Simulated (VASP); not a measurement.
## AlP: single point with PBE+D3(BJ)

System: AlP, a slab with vacuum.

```
Al P
1.0
     3.92686    0.00000    0.00000
    -1.96343    3.40076    0.00000
     0.00000    0.00000   17.50355
Al P
2 2
Direct
  0.33333 0.66667 0.25709
  0.11111 0.88889 0.48686
  0.66667 0.33333 0.25719
  0.44444 0.55556 0.48696
```

This cell differs from its parent crystal: layers slid over each other.

| Item | Value |
| --- | --- |
| Program | VASP 6.6.1 |
| Task | single point |
| Functional | PBE |
| Dispersion | D3(BJ) |
| Potentials or basis | VASP PAW PBE potentials, release 64 (Al, P) |
| Cutoff | 400 eV |
| k mesh | 9 × 9 × 1 |
| Occupations | gaussian, width 0.05 eV |
| Spin | no spin polarisation |
| Dipole correction | yes |
| Further INCAR settings | ALGO = Normal; EDIFF = 1e-06; NBANDS = 16; NELMDL = -8 |

| Item | Value |
| --- | --- |
| Largest force | 0.136 eV/Å |
| Band gap on the k mesh | 2.02 eV (least direct gap 2.16 eV) |
| Dispersion energy per atom | -0.171 eV |

Forces on the atoms (eV/Å):
```
Al   0.008 -0.005  0.135
Al   0.032 -0.018 -0.097
P    0.060 -0.035 -0.005
P   -0.100  0.058 -0.033
```

Levels at points of the mesh, in eV from the valence-band top:
```tsv
k point	band 5	band 6	band 7	band 8	band 9	band 10	band 11	band 12
(0.00, 0.00, 0.00)	-1.17	-1.17	-1.00	-0.99	2.08	2.54	4.32	4.34
```

Run time: 2.2 min on 1 thread of Intel Xeon 8481C, on a shared host, peak memory 0.31 GiB.

Caveat: the cell differs from its parent crystal (layers slid over each other).
